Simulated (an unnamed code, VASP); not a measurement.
**Ti6H: VASP beside the unnamed code**

```xyz
7
Lattice="2.8322 0.0000 0.0000 0.0000 4.5795 0.0000 0.0000 0.0000 23.5511" Properties=species:S:1:pos:R:3 pbc="T T T"
Ti    1.4161    0.0000    4.0000
Ti    0.0000    2.2898    5.3220
Ti    1.4161    0.0000    6.6440
Ti    1.4161    2.2898    7.9954
Ti    0.0000    0.0000    9.2796
Ti    1.4161    2.2898   10.5511
H     2.8322    4.5795   13.5211
```

Alike in both runs: task single point; functional PBE; k mesh 9 × 6 × 1; occupations gaussian, width 0.1 eV; no spin polarisation.

```csv
,VASP,unnamed code
version,VASP 6.6.1,unnamed code
potentials or method,"VASP PAW PBE potentials, release 64 (Ti_sv, H)","scalar-relativistic, plane waves, PAW"
plane-wave cutoff (eV),520,420
valence electrons in the cell,73,73
```

```csv
,VASP,unnamed code,unnamed code less VASP
gap on the k mesh at the Fermi level (eV),none,none,-
rms of the force components (eV/Å),0.217,0.217,+0.0001
```

Atom by atom the forces differ by 0.004 eV/Å (rms over components). A gap of «none» marks a metal or a gap that the smearing closes. With one functional, cell and mesh, what is left measures potentials, basis and numerics. The unnamed code's warnings: xc potential rough in thin density.

Run times:

|  | VASP | unnamed code |
| --- | --- | --- |
| wall time | not given | 29 s |
| run on | 1 core | 1 thread |
| processor | Intel Xeon Platinum 8488C (Sapphire Rapids) | Arm Neoverse V2 |
| launch command | `mpirun -np 1 vasp_std > vasp.out` | `dft run input.yaml --threads 1 --pin off --max-ram 3072MiB --backend cpu --events-out ev --progress --plain --runs-dir out` |

Each run was timed once on a shared host, so it is rough. A time includes anything else that the run computed. The unnamed code was a development build. These times show the scale of the cost.
